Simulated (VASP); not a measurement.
# Cr (P6_3/mmc) in VASP: notebook

The runs below take Cr through relaxation of cell and atoms, single point, with PBEsol, PBE.

Program: VASP 6.6.1. These are calculated values, not measurements. Logs are shortened: lines on timing, memory, paths and dates and some standing lists are left out, and cuts for length are marked.

## Step 1: The cell of the first run

It takes space group P6_3/mmc (No. 194, hexagonal). Conventional cell: a = 2.714 Å, b = 2.714 Å, c = 4.410 Å, α = 90.00°, β = 90.00°, γ = 120.00°. Within 3.6 Å of Cr (site symmetry -6m2) lie 12 Cr at 2.71 Å.

## Step 2: Relaxation of cell and atoms, PBEsol, collinear spin, ferromagnetic start

The input, INCAR:

```
SYSTEM = Cr
  PREC = Accurate
  ENCUT = 600
  EDIFF = 1E-6
  ISMEAR = -1
  SIGMA = 0.05
  LREAL = .False.
  LASPH = .True.
  NELM = 150
  ALGO = Fast
  ISIF = 3
  LWAVE = .False.
  LCHARG = .False.
  ISPIN = 2
  MAGMOM = 3 3
  LORBIT = 11
  LMAXMIX = 4
  GGA = PS
  IBRION = 2
  NSW = 60
  EDIFFG = -0.01
```

The input, KPOINTS:

```
regular mesh
0
Gamma
  11 11 6
  0 0 0
```

The input, POSCAR:

```
Cr
1.0
    2.7140000000      0.0000000000      0.0000000000
   -1.3570000000      2.3503929459      0.0000000000
    0.0000000000      0.0000000000      4.4100000000
Cr
2
Direct
    0.6666666667      0.3333333333      0.7500000000
    0.3333333333      0.6666666667      0.2500000000
```

Potentials or basis: VASP PAW PBE potentials, release 64 (Cr_pv).

Launch:

```console
> cat potpaw_PBE.64/Cr_pv/POTCAR > POTCAR
> mpirun -np 1 vasp_std > vasp.out
```

OUTCAR:

```text
SYSTEM = Cr
   PREC = Accurate
   ENCUT = 600
   EDIFF = 1E-6
   ISMEAR = -1
   LREAL = .False.
   LASPH = .True.
   NELM = 150
   ISIF = 3
   ISPIN = 2
   LORBIT = 11
   GGA = PS
   IBRION = 2
   NSW = 60
   EDIFFG = -0.01

 ion  position               nearest neighbor table
   1  0.667  0.333  0.750-   2 2.71   2 2.71   2 2.71   2 2.71   2 2.71   2 2.71
   2  0.333  0.667  0.250-   1 2.71   1 2.71   1 2.71   1 2.71   1 2.71   1 2.71

  LATTYP: Found a hexagonal cell.
 ALAT       =     2.7140000000
 C/A-ratio  =     1.6249078850

  Lattice vectors:

 A1 = (   2.7140000000,   0.0000000000,   0.0000000000)
 A2 = (  -1.3570000000,   2.3503929459,   0.0000000000)
 A3 = (   0.0000000000,   0.0000000000,   4.4100000000)

Analysis of symmetry for initial positions (statically):
=====================================================================
 Subroutine PRICEL returns:
 Original cell was already a primitive cell.

 Routine SETGRP: Setting up the symmetry group for a
 hexagonal supercell.

 Subroutine GETGRP returns: Found 24 space group operations
 (whereof 12 operations were pure point group operations)
 out of a pool of 24 trial point group operations.

The static configuration has the point symmetry D_3d.
 The point group associated with its full space group is D_6h.

Analysis of symmetry for dynamics (positions and initial velocities):
=====================================================================
 Subroutine PRICEL returns:
 Original cell was already a primitive cell.

 Routine SETGRP: Setting up the symmetry group for a
 hexagonal supercell.

 Subroutine GETGRP returns: Found 24 space group operations
 (whereof 12 operations were pure point group operations)
 out of a pool of 24 trial point group operations.

The dynamic configuration has the point symmetry D_3d.
 The point group associated with its full space group is D_6h.

Analysis of structural, dynamic, and magnetic symmetry:
=====================================================================
 Subroutine PRICEL returns:
 Original cell was already a primitive cell.

 Routine SETGRP: Setting up the symmetry group for a
 hexagonal supercell.

 Subroutine GETGRP returns: Found 24 space group operations
 (whereof 12 operations were pure point group operations)
 out of a pool of 24 trial point group operations.

The overall configuration has the point symmetry D_3d.
 The point group associated with its full space group is D_6h.

 Subroutine INISYM returns: Found 24 space group operations
 (whereof 12 operations are pure point group operations),
 and found     1 'primitive' translations

[... 110 lines left out ...]
   EFERMI_NEDOS =   21; number of points for ismear=-14 and -15
   IALGO  =     68    algorithm
   IMIX   =      4    mixing-type and parameters
     AMIX     =   0.40;   BMIX     =  1.00
     AMIX_MAG =   1.60;   BMIX_MAG =  1.00
  volume/ion in A,a.u.               =      14.07        94.92
  Fermi-wavevector in a.u.,A,eV,Ry     =   1.552681  2.934142 32.801180  2.410819
  Thomas-Fermi vector in A             =   2.657021
   LORBIT       =     11    0 simple, 1 ext, 2 COOP (PROOUT), +10 PAW based schemes
   GGA     = PS    functional components
   LHFCALC =     F    Hartree Fock is set to
   AEXX    =    0.0000 exact exchange contribution
   IVDW    =     0    specifies the selected vdW correction
   LEPSILON=     F    determine dielectric tensor
   LRPA    =     F    only Hartree local field effects (RPA)
 conjugate gradient relaxation of ions
 spin polarized calculation
 RMM-DIIS sequential band-by-band and
  energy-cutoff  :      600.00
  volume of cell :       28.13
 maximum number of plane-waves:       966
 NGX is ok and might be reduce to    24
   NGX = 11   NGY = 11   NGZ = 17

--------------------------------------- Ionic step        1  -------------------------------------------

 number of electron      24.0000013 magnetization       1.6848762

 Free energy of the ion-electron system (eV)
  ---------------------------------------------------
  ext. energy  EPLUGINS =         0.00000000
  ---------------------------------------------------
  free energy    TOTEN  =       -18.91361260 eV

  energy without entropy =      -18.87907024  energy(sigma->0) =      -18.89634142

 E-fermi :   8.1354     XC(G=0): -12.6927

 val. band max:        8.1298572920   @ k =   0.0000   0.0000   0.1667
 cond. band min:       8.1355379022   @ k =   0.4545  -0.0000   0.0000
 fundamental gap:      0.0056806103
 Fermi energy:         8.1353611683

 spin component 1

 k-point     1 :       0.0000    0.0000    0.0000
  band No.  band energies     occupation
      1     -35.1555      1.00000
      2     -34.8046      1.00000
      3     -34.8046      1.00000
      4     -34.7378      1.00000
      5     -34.7378      1.00000
      6     -34.6651      1.00000
[... 1156 lines left out ...]
  FREE ENERGIE OF THE ION-ELECTRON SYSTEM (eV)
  ---------------------------------------------------
  free  energy   TOTEN  =       -19.5843995273 eV

  energy  without entropy=      -19.5493291526  energy(sigma->0) =      -19.56686434

[... ionic steps 4 to 13 ...]

--------------------------------------- Ionic step       14  -------------------------------------------

 number of electron      24.0000001 magnetization      -0.0000011

------------------------ aborting loop because EDIFF is reached ----------------------------------------
[... 69 lines left out ...]
 number of electron      24.0000001 magnetization       0.0000003

 number of electron      24.0000001 magnetization      -0.0000021

 Free energy of the ion-electron system (eV)
  ---------------------------------------------------
  ext. energy  EPLUGINS =         0.00000000
  ---------------------------------------------------
  free energy    TOTEN  =       -19.67068817 eV

  energy without entropy =      -19.64968944  energy(sigma->0) =      -19.66018880

 E-fermi :  10.7772     XC(G=0): -13.8606

 val. band max:       10.7756523926   @ k =   0.3636  -0.0000   0.1667
 cond. band min:      10.7843564141   @ k =   0.3636  -0.0000   0.0000
 fundamental gap:      0.0087040215
 Fermi energy:        10.7771702822

 spin component 1

 k-point     1 :       0.0000    0.0000    0.0000
  band No.  band energies     occupation
      1     -32.3854      1.00000
      2     -31.6222      1.00000
      3     -31.4386      1.00000
      4     -31.4386      1.00000
      5     -31.3671      1.00000
      6     -31.3671      1.00000
[... 1080 lines left out ...]
  FREE ENERGIE OF THE ION-ELECTRON SYSTEM (eV)
  ---------------------------------------------------
  free  energy   TOTEN  =       -19.6706881704 eV

  energy  without entropy=      -19.6496894377  energy(sigma->0) =      -19.66018880

 reached required accuracy - stopping structural energy minimisation

 total charge

# of ion       s       p       d       tot
------------------------------------------
    1        0.446   6.397   4.262  11.104
    2        0.446   6.397   4.262  11.104
--------------------------------------------------
tot          0.891  12.793   8.524  22.208

 magnetization (x)

# of ion       s       p       d       tot
------------------------------------------
    1        0.000  -0.000   0.000   0.000
    2        0.000  -0.000   0.000   0.000
--------------------------------------------------
tot          0.000  -0.000   0.000   0.000
```

CONTCAR:

```text
Cr
   1.00000000000000
     2.4525301039618408   -0.0000000000000000   -0.0000000000000000
    -1.2262650519809204    2.1239533735978995    0.0000000000000000
     0.0000000000000000   -0.0000000000000000    4.3974493948707760
  Cr
     2
Direct
     0.6666666667000030    0.3333333332999970    0.7500000000000000
     0.3333333332999970    0.6666666667000030    0.2500000000000000

  0.00000000E+00  0.00000000E+00  0.00000000E+00
  0.00000000E+00  0.00000000E+00  0.00000000E+00
```

Run time: 7.9 min. Hardware: 1 thread of AMD EPYC 9R45 (Zen 5), shared host; peak memory 0.19 GiB.

Results:

```
Free energy                                           : -19.6707 eV
Relaxed volume                                        : 11.45 Å³/atom
Relaxed cell                                          : a = 2.453 Å, b = 2.453 Å, c = 4.397 Å, α = 90.00°, β = 90.00°, γ = 120.00°
Space group after relaxing (to 0.05 Å)                : P6_3/mmc (No. 194)
Energy gained by relaxing                             : 378.5 meV/atom
Ionic steps                                           : 16
Pressure after relaxing                               : 0.0 GPa
Band gap on the k mesh                                : zero (filled and empty bands overlap)
Net moment                                            : 0.00 μB per cell
Valence electrons inside the program's atomic spheres : Cr 11.10
```

The path:
| step | energy change (eV) | largest force (eV/Å) | pressure (GPa) | volume (Å³) |
| --- | --- | --- | --- | --- |
| 1 | 0.0000 | 0.0000 | -32.26 | 28.13 |
| 2 | 0.5060 | 0.0000 | 97.81 | 18.10 |
| 3 | -0.6708 | 0.0000 | -2.29 | 23.07 |
| 4 | -0.6728 | 0.0000 | -0.29 | 22.89 |
| 5 | -0.6728 | 0.0000 | 0.94 | 22.79 |
| 6 | -0.7301 | 0.0000 | 2.91 | 22.62 |
| 7 | -0.5831 | 0.0000 | 15.63 | 21.98 |
| 8 | -0.7475 | 0.0000 | 4.59 | 22.51 |
| 9 | -0.7489 | 0.0000 | 5.55 | 22.45 |
| 10 | -0.7309 | 0.0000 | -7.75 | 23.71 |
| 11 | -0.7567 | 0.0000 | 0.54 | 22.89 |
| 12 | -0.7567 | 0.0000 | 0.21 | 22.90 |
| 13 | -0.7571 | 0.0000 | -0.14 | 22.93 |
| 14 | -0.7571 | 0.0000 | -0.14 | 22.93 |
| 15 | -0.7571 | 0.0000 | -0.12 | 22.93 |
| 16 | -0.7571 | 0.0000 | 0.00 | 22.91 |

Final structure:
```yaml
crystal:
  lattice:
    - [2.45253, 0.00000, 0.00000]
    - [-1.22627, 2.12395, 0.00000]
    - [0.00000, 0.00000, 4.39745]
  atoms:
    - { symbol: Cr, position: [0.66667, 0.33333, 0.75000] }
    - { symbol: Cr, position: [0.33333, 0.66667, 0.25000] }
```

Caveat: the starting moments collapsed, and a magnetic state may lie lower; the volume moved by over 15 % at a fixed basis, so the end points are rough; the PAW data sets were made with another functional, which shifts forces and pressure a little; the volume moved by -19 % from the deposited cell, more than functionals usually miss.

## Step 3: Single point, PBE

The input, INCAR:

```
SYSTEM = Cr
PREC     = Accurate       ! precision mode
ENCUT    = 520            ! plane-wave cutoff, eV
EDIFF    = 1E-6           ! SCF threshold, eV
ISMEAR   = -1             ! smearing method
SIGMA    = 0.05           ! smearing width, eV
LREAL    = .FALSE.        ! projectors in reciprocal space
LASPH    = .TRUE.         ! aspherical terms in the spheres
NELM     = 60             ! most SCF steps
ALGO     = Fast           ! electronic algorithm
ISIF     = 2              ! what is computed and relaxed
LWAVE    = .FALSE.        ! write WAVECAR
LCHARG   = .TRUE.         ! write CHGCAR
GGA      = PE             ! functional
LELF     = .TRUE.         ! ELF
LVHAR    = .TRUE.       
NBANDS   = 19             ! bands
```

The input, KPOINTS:

```
regular mesh
0
G
  11 11 6
  0 0 0
```

POSCAR is that of step 2.

Potentials or basis: VASP PAW PBE potentials, release 64 (Cr_pv).

Launch:

```console
> cat potpaw_PBE.64/Cr_pv/POTCAR > POTCAR
> mpirun -np 1 vasp_std > vasp.out
```

Run time: 23 s. Hardware: 1 thread of Intel Xeon Platinum 8559C (Emerald Rapids), shared host; peak memory 0.15 GiB.

It converged, with:

* Free energy: -17.7016 eV
* Pressure: -27.6 GPa
* Band gap on the k mesh: zero (band 12 reaches 8.90 eV, above the bottom of band 13 at 7.91 eV)

Stress tensor (GPa, compression positive):
```
-31.02   0.00   0.00
  0.00 -31.02   0.00
  0.00   0.00 -20.89
```

Levels at points of the mesh, in eV from the Fermi level:
```tsv
k point	band 10	band 11	band 12	band 13	band 14	band 15
(0.00, 0.00, 0.00)	-0.30	-0.30	0.07	0.07	0.54	0.54
(0.00, 0.00, 0.50)	-0.85	-0.36	-0.36	-0.36	-0.36	1.43
```

Caveat: the run has no spin polarisation. Spin polarisation is off, so any magnetic state and its effect on volume and gap are missing.

## Step 4: Single point, PBE, collinear spin, zero start

The input, INCAR:

```
PREC = Accurate ; ENCUT = 520
EDIFF = 1E-6 ; ISMEAR = -1
SIGMA = 0.05 ; LREAL = False
LASPH = True ; NELM = 150
ALGO = Normal ; ISIF = 2
LWAVE = False ; LCHARG = True
ISPIN = 2 ; MAGMOM = 0 0
LORBIT = 11 ; NUPDOWN = 0.0
LMAXMIX = 4 ; GGA = PE
LELF = True ; LVHAR = True
NBANDS = 23
```

The input, KPOINTS:

```
regular mesh
0
Gamma
  9 9 5
```

POSCAR is that of step 3.

Launch:

```console
> cat potpaw_PBE.64/Cr_pv/POTCAR > POTCAR
> mpirun -np 1 vasp_std > vasp.out
```

Wall time 22 s (1 thread of Intel Xeon Platinum 8559C (Emerald Rapids), shared host); peak memory 0.16 GiB.

The run converged. Its results:

```yaml
Free_energy: -17.7041 eV
Pressure: -27.7 GPa
Net_moment: 0.00 μB per cell
Valence_electrons_inside_the_program's_atomic_spheres: Cr 10.71
```

Stress tensor (GPa, compression positive):
```
-31.03   0.00   0.00
  0.00 -31.03   0.00
  0.00   0.00 -21.17
```

Caveat: the total moment is fixed, so each spin has its own Fermi level.

## Step 5: Single point, PBE, collinear spin, ferromagnetic start

The input, INCAR:

```
SYSTEM = Cr
ALGO     = Normal         ! electronic algorithm
EDIFF    = 1E-6           ! SCF threshold, eV
ENCUT    = 520            ! plane-wave cutoff, eV
GGA      = PE             ! functional
ISIF     = 2              ! what is computed and relaxed
ISMEAR   = -1             ! smearing method
ISPIN    = 2              ! spin polarisation
LASPH    = .True.         ! aspherical terms in the spheres
LCHARG   = .False.        ! write CHGCAR
LMAXMIX  = 4              ! l up to which the mixer works
LORBIT   = 11             ! projections on sites
LREAL    = .False.        ! projectors in reciprocal space
LWAVE    = .False.        ! write WAVECAR
MAGMOM   = 0.75 0.75      ! initial moments
NBANDS   = 23             ! bands
NELM     = 150            ! most SCF steps
NUPDOWN  = 1.5            ! fixed moment
PREC     = Accurate       ! precision mode
SIGMA    = 0.05           ! smearing width, eV
```

The input, KPOINTS:

```
k-points
0
Gamma
  9 9 5
  0 0 0
```

POSCAR is that of step 4.

Launch:

```console
> cat potpaw_PBE.64/Cr_pv/POTCAR > POTCAR
> mpirun -np 1 vasp_std > vasp.out
```

Run time: 20 s. Hardware: 1 thread of Intel Xeon Platinum 8559C (Emerald Rapids), shared host; peak memory 0.16 GiB.

It converged, with:

* Free energy: -17.7193 eV
* Pressure: -26.1 GPa
* Net moment: 1.50 μB per cell
* Site moments: Cr +0.70 μB
* Valence electrons inside the program's atomic spheres: Cr 10.71

Stress tensor (GPa, compression positive):
```
-28.24   0.00   0.00
  0.00 -28.24   0.00
  0.00   0.00 -21.90
```

Caveat: the total moment is fixed, so each spin has its own Fermi level.

## Step 6: Overview

| spin | fixed moment (μB) | k mesh | pressure (GPa) | moment (μB) |
| --- | --- | --- | --- | --- |
| off | - | 11 × 11 × 6 | -27.6 | - |
| collinear, zero start | 0.0 | 9 × 9 × 5 | -27.7 | 0.00 |
| collinear, ferromagnetic start | 1.5 | 9 × 9 × 5 | -26.1 | 1.50 |

Alike in all rows: task single point; level PBE; potentials or basis VASP PAW PBE potentials, release 64 (Cr_pv); cell as given; cutoff (eV) 520; smearing fermi-dirac 0.05 eV.

Caveats: the total moment is fixed, so each spin has its own Fermi level (some runs).

Absolute energies hang on the potentials; compare differences alone.
